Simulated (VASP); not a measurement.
# Ga2Pt (Fm-3m) in VASP: further runs

Ga2Pt is run at these levels: LDA; tasks: elastic constants.

Program: VASP 6.6.1. These are calculated values, not measurements. Logs are shortened: lines on timing, memory, paths and dates and some standing lists are left out, and cuts for length are marked.

**1. The cell of the first run**

It takes space group Fm-3m (No. 225, cubic). The conventional cell has a = 5.796 Å, b = 5.796 Å, c = 5.796 Å, α = 90.00°, β = 90.00°, γ = 90.00°. Ga (site symmetry -43m) has 4 Pt at 2.51 Å and 6 Ga at 2.90 Å within 3.3 Å. Within 3.3 Å of Pt (site symmetry m-3m) lie 8 Ga at 2.51 Å.

**2. Elastic constants, LDA**

Input file INCAR:

```
ALGO = Normal ; EDIFF = 1E-8
ENCUT = 600 ; GGA = CA
IBRION = 6 ; ISIF = 3
ISMEAR = -1 ; KPAR = 2
LASPH = True ; LCHARG = False
LREAL = False ; LWAVE = False
NBANDS = 25 ; NELM = 100
NFREE = 2 ; NSW = 1
POTIM = 0.015 ; PREC = Accurate
SIGMA = 0.15
```

Input file KPOINTS:

```
k-points
0
Gamma
  12 12 12
```

Input file POSCAR:

```
Ga2Pt
1.0
    0.0000000000      2.8979570951      2.8979570951
    2.8979570951      0.0000000000      2.8979570951
    2.8979570951      2.8979570951      0.0000000000
Ga Pt
2 1
Direct
    0.2500000000      0.2500000000      0.2500000000
    0.7500000000      0.7500000000      0.7500000000
    0.0000000000      0.0000000000      0.0000000000
```

Potentials or basis: VASP PAW LDA potentials, release 64 (Ga_d, Pt).

Command:

```
$ cat potpaw_LDA.64/Ga_d/POTCAR potpaw_LDA.64/Pt/POTCAR > POTCAR
$ mpirun -np 2 vasp_std > vasp.out
```

OUTCAR:

```text
EDIFF = 1E-8
   ENCUT = 600
   GGA = CA
   IBRION = 6
   ISIF = 3
   ISMEAR = -1
   LASPH = True
   LREAL = False
   NELM = 100
   NFREE = 2
   NSW = 1
   POTIM = 0.015
   PREC = Accurate

 ion  position               nearest neighbor table
   1  0.250  0.250  0.250-   3 2.51   3 2.51   3 2.51   3 2.51   2 2.90   2 2.90   2 2.90   2 2.90
                             2 2.90   2 2.90
   2  0.750  0.750  0.750-   3 2.51   3 2.51   3 2.51   3 2.51   1 2.90   1 2.90   1 2.90   1 2.90
                             1 2.90   1 2.90
   3  0.000  0.000  0.000-   2 2.51   2 2.51   2 2.51   1 2.51   2 2.51   1 2.51   1 2.51   1 2.51

  LATTYP: Found a face centered cubic cell.
 ALAT       =     5.7959141902

  Lattice vectors:

 A1 = (   0.0000000000,   2.8979570951,   2.8979570951)
 A2 = (   2.8979570951,   0.0000000000,   2.8979570951)
 A3 = (   2.8979570951,   2.8979570951,   0.0000000000)

Analysis of symmetry for initial positions (statically):
=====================================================================
 Subroutine PRICEL returns:
 Original cell was already a primitive cell.

 Routine SETGRP: Setting up the symmetry group for a
 face centered cubic supercell.

 Subroutine GETGRP returns: Found 48 space group operations
 (whereof 48 operations were pure point group operations)
 out of a pool of 48 trial point group operations.

The static configuration has the point symmetry O_h .

Analysis of symmetry for dynamics (positions and initial velocities):
=====================================================================
 Subroutine PRICEL returns:
 Original cell was already a primitive cell.

 Routine SETGRP: Setting up the symmetry group for a
 face centered cubic supercell.

 Subroutine GETGRP returns: Found 48 space group operations
 (whereof 48 operations were pure point group operations)
 out of a pool of 48 trial point group operations.

The dynamic configuration has the point symmetry O_h .

 Subroutine INISYM returns: Found 48 space group operations
 (whereof 48 operations are pure point group operations),
 and found     1 'primitive' translations

----------------------------------------------------------------------------------------

                                     Primitive cell

  volume of cell :      48.6750

  direct lattice vectors                    reciprocal lattice vectors
     0.000000000  2.897957095  2.897957095    -0.172535336  0.172535336  0.172535336
     2.897957095  0.000000000  2.897957095     0.172535336 -0.172535336  0.172535336
     2.897957095  2.897957095  0.000000000     0.172535336  0.172535336 -0.172535336

  length of vectors
     4.098330227  4.098330227  4.098330227     0.298839967  0.298839967  0.298839967

  position of ions in fractional coordinates (direct lattice)
     0.250000000  0.250000000  0.250000000
     0.750000000  0.750000000  0.750000000
     0.000000000  0.000000000  0.000000000

  ion indices of the primitive-cell ions
   primitive index   ion index
                 1           1
                 2           2
                 3           3

----------------------------------------------------------------------------------------

 KPOINTS: k-points
[... 113 lines left out ...]
  ext. energy  EPLUGINS =         0.00000000
  ---------------------------------------------------
  free energy    TOTEN  =       -16.45855861 eV

  energy without entropy =      -16.37957220  energy(sigma->0) =      -16.41906541

------------------------ aborting loop because EDIFF is reached ----------------------------------------

  FORCE on cell =-STRESS in cart. coord.  units (eV):
  Direction    XX          YY          ZZ          XY          YZ          ZX
  --------------------------------------------------------------------------------------
  -------------------------------------------------------------------------------------
  Total        2.0392704      2.0392704      2.0392704      0.0000000      0.0000000      0.0000000
  in kB       67.1242661     67.1242661     67.1242661      0.0000000      0.0000000      0.0000000
  external PRESSURE =      67.1242661 kB  Pullay stress =       0.0000000 kB
[... 92 lines left out ...]
  FREE ENERGIE OF THE ION-ELECTRON SYSTEM (eV)
  ---------------------------------------------------
  free  energy   TOTEN  =       -16.4211700171 eV

  energy  without entropy=      -16.3438784716  energy(sigma->0) =      -16.38252424

[... ionic steps 4 to 14 ...]

--------------------------------------- Ionic step       15  -------------------------------------------

 number of electron      36.0000006 magnetization

------------------------ aborting loop because EDIFF is reached ----------------------------------------
[... 69 lines left out ...]
--------------------------------------- Ionic step       17  -------------------------------------------

 number of electron      36.0000009 magnetization

 Free energy of the ion-electron system (eV)
  ---------------------------------------------------
  ext. energy  EPLUGINS =         0.00000000
  ---------------------------------------------------
  free energy    TOTEN  =       -16.45733197 eV

  energy without entropy =      -16.37834342  energy(sigma->0) =      -16.41783770

 E-fermi :   7.8069     XC(G=0): -12.2870

 val. band max:        7.7116545956   @ k =  -0.3333   0.3333   0.0000
 cond. band min:       7.8322762770   @ k =   0.0000  -0.4167   0.2500
 fundamental gap:      0.1206216814
 Fermi energy:         7.8068572888

 k-point     1 :       0.0000    0.0000    0.0000
  band No.  band energies     occupation
      1      -7.4495      2.00000
      2      -7.4495      2.00000
      3      -7.3233      2.00000
      4      -7.3232      2.00000
      5      -7.3232      2.00000
      6      -7.1244      2.00000
[... 661 lines left out ...]
     24      17.4415      0.00000
     25      18.2754      0.00000

 [... further k-points ...]

------------------------ aborting loop because EDIFF is reached ----------------------------------------

  FORCE on cell =-STRESS in cart. coord.  units (eV):
  Direction    XX          YY          ZZ          XY          YZ          ZX
  --------------------------------------------------------------------------------------
  -------------------------------------------------------------------------------------
  Total        2.0411825      2.0459891      2.0459891      0.0000000      0.0000000     -0.0000000
  in kB       67.1872028     67.3454185     67.3454185      0.0000000      0.0000000     -0.0000000
  external PRESSURE =      67.2926799 kB  Pullay stress =       0.0000000 kB
[... 18 lines left out ...]
  FREE ENERGIE OF THE ION-ELECTRON SYSTEM (eV)
  ---------------------------------------------------
  free  energy   TOTEN  =       -16.4573319747 eV

  energy  without entropy=      -16.3783434186  energy(sigma->0) =      -16.41783770

 INTERNAL STRAIN TENSORS FROM STRAINED CELLS
 ============================================

 INTERNAL STRAIN TENSOR FOR ION    1 for displacements in x,y,z  (eV/Angst):
          X           Y           Z          XY          YZ          ZX
  --------------------------------------------------------------------------------
  x    -0.00000    -0.00000     0.00000     0.00000   -10.60054    -0.00000
  y    -0.00000    -0.00000     0.00000     0.00000     0.00000   -10.60053
  z    -0.00000    -0.00000    -0.00000   -10.60031    -0.00000     0.00000

 INTERNAL STRAIN TENSORS FROM DISPLACED ATOMS
 ============================================

 INTERNAL STRAIN TENSOR FOR ION    1 for displacements in x,y,z  (eV/Angst):
          X           Y           Z          XY          YZ          ZX
  --------------------------------------------------------------------------------
  x     0.00000     0.00000     0.00000     0.00000   -10.61161     0.00000
  y    -0.00000     0.00000    -0.00000     0.00000     0.00000   -10.61161
  z    -0.00000    -0.00000     0.00000   -10.61161     0.00000     0.00000

 INTERNAL STRAIN TENSOR FOR ION    3 for displacements in x,y,z  (eV/Angst):
          X           Y           Z          XY          YZ          ZX
  --------------------------------------------------------------------------------
  x     0.00000     0.00000     0.00000     0.00000     0.00000     0.00000
  y     0.00000     0.00000     0.00000     0.00000     0.00000     0.00000
  z     0.00000     0.00000     0.00000     0.00000     0.00000     0.00000

 Eigenvectors and eigenvalues of the dynamical matrix
 ----------------------------------------------------

   1 f  =    5.725781 THz    35.976143 2PiTHz  190.991494 cm-1    23.679917 meV
             X         Y         Z           dx          dy          dz
      1.448979  1.448979  1.448979    -0.000000   -0.000000    0.540068
      4.346936  4.346936  4.346936     0.000000   -0.000000    0.540068
      0.000000  0.000000  0.000000    -0.000000   -0.000000   -0.645487
[... 43 lines left out ...]
   9 f/i=    0.001121 THz     0.007044 2PiTHz    0.037395 cm-1     0.004636 meV
             X         Y         Z           dx          dy          dz
      1.448979  1.448979  1.448979    -0.013474    0.020335    0.455776
      4.346936  4.346936  4.346936    -0.013474    0.020335    0.455776
      0.000000  0.000000  0.000000    -0.022547    0.034028    0.762680

--------------------------------------------------------------------------------------------------------

 ELASTIC MODULI CONTR FROM IONIC RELAXATION (kBar)
 Direction    XX          YY          ZZ          XY          YZ          ZX
 --------------------------------------------------------------------------------
 XX          -0.0000     -0.0000     -0.0000     -0.0000     -0.0000     -0.0000
 YY          -0.0000     -0.0000     -0.0000     -0.0000      0.0000     -0.0000
 ZZ          -0.0000     -0.0000     -0.0000     -0.0000      0.0000     -0.0000
 XY          -0.0000     -0.0000     -0.0000   -795.4237     -0.0000     -0.0000
 YZ          -0.0000      0.0000      0.0000     -0.0000   -795.4237     -0.0000
 ZX          -0.0000     -0.0000     -0.0000     -0.0000      0.0000   -795.4237
 --------------------------------------------------------------------------------

 TOTAL ELASTIC MODULI (kBar)
 Direction    XX          YY          ZZ          XY          YZ          ZX
 --------------------------------------------------------------------------------
 XX        1862.9302   1589.2823   1589.2823     -0.0000     -0.0000     -0.0000
 YY        1589.2823   1862.9302   1589.2823     -0.0000      0.0000     -0.0000
 ZZ        1589.2823   1589.2823   1862.9302     -0.0000      0.0000     -0.0000
 XY          -0.0000     -0.0000     -0.0000    283.3345     -0.0000     -0.0000
 YZ          -0.0000      0.0000      0.0000     -0.0000    283.3345     -0.0000
 ZX          -0.0000     -0.0000     -0.0000     -0.0000      0.0000    283.3345
 --------------------------------------------------------------------------------
```

Wall time 19 min (2 MPI ranks of Intel Xeon 6975P-C (Granite Rapids), shared host); peak memory 1 GiB.

What came out:

```
Elastic constants C11, C12, C44 : 193, 166, 28 GPa
Voigt bulk modulus              : 175 GPa
Highest phonon frequency at Γ   : 191 cm⁻¹
```

Phonon frequencies in cm⁻¹ (negative: imaginary):
| q point | frequencies |
| --- | --- |
| (0.000, 0.000, 0.000) | 0 0 0 191 191 191 191 191 191 |

Elastic tensor in Voigt notation (GPa, in the Cartesian axes of the cell as first typed):
```
193 166 166   0   0   0
166 193 166   0   0   0
166 166 193   0   0   0
  0   0   0  28   0   0
  0   0   0   0  28   0
  0   0   0   0   0  28
```

Clamped-ion elastic tensor (GPa):
```
193 166 166   0   0   0
166 193 166   0   0   0
166 166 193   0   0   0
  0   0   0 108   0   0
  0   0   0   0 108   0
  0   0   0   0   0 108
```

Note on the elastic constants: the cell is under a pressure of 6.7 GPa, the mean of the first three numbers on the first "in kB" line of OUTCAR. VASP's IBRION = 6 tables leave the pressure out of the nine constants of the upper-left block (C11, C12, …, C33). This is a convention, and it matters only for a stressed cell: the moduli and the test of stability need the slopes of stress against strain, which include it. So 6.7 GPa was added to those nine, and the others, such as C44, are unchanged. That makes C11 193 GPa in place of 186, and the Voigt bulk modulus 175 GPa in place of 168. The table in the OUTCAR excerpt is as VASP printed it.

Caveat: the cell is under stress, which shifts elastic constants; spin-orbit coupling is left out, which moves the levels of the heavy elements.

**3. Elastic constants, LDA**

This run uses another cell than the first one, of 16.64 Å³/atom.

Input file INCAR:

```
SYSTEM = Ga2Pt
PREC = Accurate
ENCUT = 600
EDIFF = 1E-8
ISMEAR = -1
SIGMA = 0.15
LREAL = .FALSE.
LASPH = .TRUE.
NELM = 80
ALGO = Normal
ISIF = 3
LWAVE = .FALSE.
LCHARG = .FALSE.
IBRION = 6
NFREE = 2
POTIM = 0.015
NSW = 1
KPAR = 2
```

Input file KPOINTS:

```
regular mesh
0
G
  12 12 12
  0 0 0
```

Input file POSCAR:

```
Ga2Pt
1.0
    0.0000000000      2.9222661592      2.9222661592
    2.9222661592      0.0000000000      2.9222661592
    2.9222661592      2.9222661592      0.0000000000
Ga Pt
2 1
Direct
    0.2500000000      0.2500000000      0.2500000000
    0.7500000000      0.7500000000      0.7500000000
    0.0000000000      0.0000000000      0.0000000000
```

Potentials or basis: VASP PAW LDA potentials, release 64 (Ga_d, Pt).

Command:

```
$ cat potpaw_LDA.64/Ga_d/POTCAR potpaw_LDA.64/Pt/POTCAR > POTCAR
$ mpirun -np 2 vasp_std > vasp.out
```

Wall time 20 min (2 MPI ranks of Intel Xeon 6975P-C (Granite Rapids), shared host); peak memory 0.97 GiB.

It converged, with:

* Elastic constants C11, C12, C44: 172, 144, 29 GPa
* Voigt bulk modulus: 153 GPa
* Highest phonon frequency at Γ: 181 cm⁻¹

Phonon frequencies in cm⁻¹ (negative: imaginary):
```csv
q point,frequencies
"(0.000, 0.000, 0.000)",0 0 0 179 179 179 181 181 181
```

Elastic tensor in Voigt notation (GPa, in the Cartesian axes of the cell as first typed):
```
172 144 144   0   0   0
144 172 144   0   0   0
144 144 172   0   0   0
  0   0   0  29   0   0
  0   0   0   0  29   0
  0   0   0   0   0  29
```

Clamped-ion elastic tensor (GPa):
```
172 144 144   0   0   0
144 172 144   0   0   0
144 144 172   0   0   0
  0   0   0  96   0   0
  0   0   0   0  96   0
  0   0   0   0   0  96
```

Note on the elastic constants: here the cell is under a pressure of 2.6 GPa, so 2.6 GPa was added to the nine constants of the upper-left block (C11, C12, …, C33). That makes C11 172 GPa in place of 170, and the Voigt bulk modulus 153 GPa in place of 151.

Caveat: the cell is under stress, which shifts elastic constants; spin-orbit coupling is left out, which moves the levels of the heavy elements.
